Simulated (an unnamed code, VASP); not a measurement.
# CaAu4: VASP beside the unnamed code

INCAR

```
SYSTEM = CaAu4
ALGO = Fast
EDIFF = 1E-6
EDIFFG = -0.04
ENCUT = 600
GGA = PE
IBRION = 2
ISIF = 3
ISMEAR = 0
LASPH = .TRUE.
LCHARG = .FALSE.
LREAL = .FALSE.
LWAVE = .FALSE.
NELM = 100
NSW = 90
PREC = Accurate
SIGMA = 0.1
```

KPOINTS

```
k-points
0
G
  4 4 4
  0 0 0
```

The input POSCAR:

```
CaAu4
1.0
    2.1893488100     -5.2254449800      0.0000000000
    2.1893488100      5.2254449800      0.0000000000
    0.0000000000      0.0000000000      6.1842290800
Ca Au
1 4
Direct
    0.0000000000      0.0000000000      0.5000000000
    0.5000000000      0.5000000000      0.7895990000
    0.5000000000      0.5000000000      0.2104010000
    0.3173019000      0.6826981000      0.5000000000
    0.6826981000      0.3173019000      0.5000000000
```

Input for the unnamed code:

```yaml
crystal:
  lattice:
    - [2.18934881, -5.22544498, 0.0]
    - [2.18934881, 5.22544498, 0.0]
    - [0.0, 0.0, 6.18422908]
  atoms:
    - { symbol: Ca, position: [0.0, 0.0, 0.5] }
    - { symbol: Au, position: [0.5, 0.5, 0.789599] }
    - { symbol: Au, position: [0.5, 0.5, 0.210401] }
    - { symbol: Au, position: [0.3173019, 0.6826981, 0.5] }
    - { symbol: Au, position: [0.6826981, 0.3173019, 0.5] }
basis:
  ecutwfc: 420
kpoints:
  mp_grid: { grid: [4, 4, 4] }
hamiltonian:
  xc: pbe
scf:
  occupations: { method: gaussian, width: 0.1 }
  lower_state_search: "off"
output:
  forces: true
  stress: true
  eigenvalues: true
relax:
  adjacent_minimum: "off"
  f_tol: 0.04
  max_steps: 70
  cell: { stress_tol: 0.4 }
```

Alike in both runs: task relaxation of cell and atoms; functional PBE; k mesh 4 × 4 × 4; occupations gaussian, width 0.1 eV; no spin polarisation.

```csv
,VASP,unnamed code
version,VASP 6.6.1,unnamed code
potentials or method,"VASP PAW PBE potentials, release 64 (Ca_sv, Au)","scalar-relativistic, plane waves, PAW"
plane-wave cutoff (eV),600,420
valence electrons in the cell,54,86
```

|  | VASP | unnamed code | unnamed code less VASP |
| --- | --- | --- | --- |
| gap on the k mesh at the Fermi level, each at its own relaxed structure (eV) | none | none | - |
| relaxed volume (Å³/atom) | 32.81 | 32.61 | -0.203 |
| relaxed length of the cell vector where the two differ most in proportion (Å) | 6.418 | 6.330 | -0.0872 |

A gap of «none» marks a metal or a gap that the smearing closes. VASP's potentials hold 54 valence electrons a cell and the unnamed code's 86, so a difference there can come from the potentials and not from the codes.

The k mesh is coarse, so the values compare programs but aren't converged. Neither program's run includes spin-orbit coupling. Noted on VASP's run: the volume moved by over 15 %.

Run times:

- unnamed code: 62 s of wall time on 1 thread of an Arm Neoverse V1, started by `dft run input.yaml --threads 1 --pin off --max-ram 2560MiB --backend cpu --events-out ev --progress --plain --runs-dir out`.

Each time is that of a single run on a host shared with other jobs, which can slow it. The unnamed code's time covers its whole relaxation, of 7 steps. The unnamed code was a development build.
